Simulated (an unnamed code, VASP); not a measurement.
Ca3SbP in VASP and in the unnamed code

The input INCAR:

```
SYSTEM = Ca3SbP
PREC     = Accurate       ! precision mode
ENCUT    = 520            ! plane-wave cutoff, eV
EDIFF    = 1E-7           ! SCF threshold, eV
ISMEAR   = 0              ! smearing method
SIGMA    = 0.05           ! smearing width, eV
LREAL    = .FALSE.        ! projectors in reciprocal space
LASPH    = .TRUE.         ! aspherical terms in the spheres
NELM     = 100            ! most SCF steps
ALGO     = Normal         ! electronic algorithm
ISIF     = 2              ! what is computed and relaxed
LWAVE    = .FALSE.        ! write WAVECAR
LCHARG   = .FALSE.        ! write CHGCAR
GGA      = CA             ! functional
NBANDS   = 28             ! bands
```

Contents of KPOINTS:

```
Automatic mesh
0
G
  6 6 6
  0 0 0
```

The input POSCAR:

```
Ca3SbP
1.0
    5.3393199531      0.0000000000      0.0000000000
    0.0000000000      5.3393199531      0.0000000000
    0.0000000000      0.0000000000      5.3393199531
Ca Sb P
3 1 1
Direct
   -0.0057413859      0.5000000000      0.5000000000
    0.4771498990      0.0000000000      0.5000000000
    0.4771498990      0.5000000000      0.0000000000
    0.0175527343      0.0000000000      0.0000000000
    0.4975610011      0.5000000000      0.5000000000
```

Input for the unnamed code:

```yaml
crystal:
  lattice:
    - [5.3393199531, 0.0, 0.0]
    - [0.0, 5.3393199531, 0.0]
    - [0.0, 0.0, 5.3393199531]
  atoms:
    - { symbol: Ca, position: [-0.0057413859, 0.5, 0.5] }
    - { symbol: Ca, position: [0.477149899, 0.0, 0.5] }
    - { symbol: Ca, position: [0.477149899, 0.5, 0.0] }
    - { symbol: Sb, position: [0.0175527343, 0.0, 0.0] }
    - { symbol: P, position: [0.4975610011, 0.5, 0.5] }
basis:
  ecutwfc: 420
kpoints:
  mp_grid: { grid: [6, 6, 6] }
hamiltonian:
  xc: lda
scf:
  occupations: { method: gaussian, width: 0.05 }
output:
  forces: true
  stress: true
  eigenvalues: true
```

Change from the starting cell: mode 1 frozen in at -0.120 Å, equal normal strain along x, y and z +0.0167.

Alike in both runs: task single point; functional LDA; k mesh 6 × 6 × 6; occupations gaussian, width 0.05 eV; no spin polarisation.

|  | VASP | unnamed code |
| --- | --- | --- |
| version | VASP 6.6.1 | unnamed code |
| potentials or method | VASP PAW LDA potentials, release 64 (Ca_sv, Sb, P) | scalar-relativistic, plane waves, PAW |
| plane-wave cutoff (eV) | 520 | 420 |
| valence electrons in the cell | 40 | 50 |

|  | VASP | unnamed code | unnamed code less VASP |
| --- | --- | --- | --- |
| gap on the k mesh at the Fermi level (eV) | 0.63 | 0.64 | +0.009 |
| least direct gap on the mesh (eV) | 0.63 | 0.64 | +0.009 |
| pressure (GPa) | -1.8 | -1.9 | -0.14 |
| traceless stress, the component that is largest in VASP (GPa) | 0.22 | 0.22 | 0.000 |
| rms of the force components (eV/Å) | 0.021 | 0.023 | +0.0017 |

LDA's correlation is that of Perdew and Zunger in VASP and of Perdew and Wang (1992) in the unnamed code. Atom by atom the forces differ by 0.002 eV/Å (rms over components). VASP's potentials hold 40 valence electrons a cell and the unnamed code's 50, so a difference there can come from the potentials and not from the codes.

Spin-orbit coupling is off throughout.

Cost of the runs:

|  | VASP | unnamed code |
| --- | --- | --- |
| wall time | not given | 19 s |
| run on | 1 core | 1 thread |
| processor | virtual AMD Turin | Arm Neoverse V1 |
| launch command | `mpirun -np 1 vasp_std > vasp.out` | `dft run input.yaml --threads 1 --pin off --max-ram 2048MiB --backend cpu --events-out ev --progress --plain --runs-dir out` |

Each run was timed once on a shared host, so it is rough. A run may also have computed things that aren't shown. The unnamed code was a development build.
